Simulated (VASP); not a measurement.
A run of VASP 6.6.1 is set up as follows.

Contents of INCAR:

```
  ALGO = Normal
  EDIFF = 1E-6
  ENCUT = 520
  ISIF = 2
  ISMEAR = 0
  LASPH = T
  LCHARG = F
  LREAL = F
  LWAVE = F
  NBANDS = 22
  NELM = 60
  PREC = Accurate
  SIGMA = 0.05
```

File KPOINTS:

```
k-points
0
Gamma
  12 12 6
```

Contents of POSCAR:

```
I
1.0
    3.5669399310     -2.1563844885      0.0000000000
    3.5669399310      2.1563844885      0.0000000000
    0.0000000000      0.0000000000      9.5408422611
I
4
Direct
    0.8211884019      0.1788115981      0.1230755329
    0.1788115981      0.8211884019      0.8769244671
    0.3211884019      0.6788115981      0.3769244671
    0.6788115981      0.3211884019      0.6230755329
```

Potentials or basis: VASP PAW LDA potentials, release 64 (I).

Run with:

```console
$ cat potpaw_LDA.64/I/POTCAR > POTCAR
$ mpirun -np 1 vasp_std > vasp.out
```

(1) Estimate the band gap on the k mesh.

(2) Predict the largest force.

(3) Estimate the pressure.

Results:

(1) 0.71 eV (least direct gap 0.96 eV).

(2) 0.009 eV/Å.

(3) 0.0 GPa.

Caveat: spin-orbit coupling is left out, which moves the levels of the heavy elements.

The LDA single point behind this (4 atoms in its input) took 2.3 min (wall time) on one MPI rank of Intel Xeon 6975P-C (Granite Rapids). The host was shared, so the time is rough.
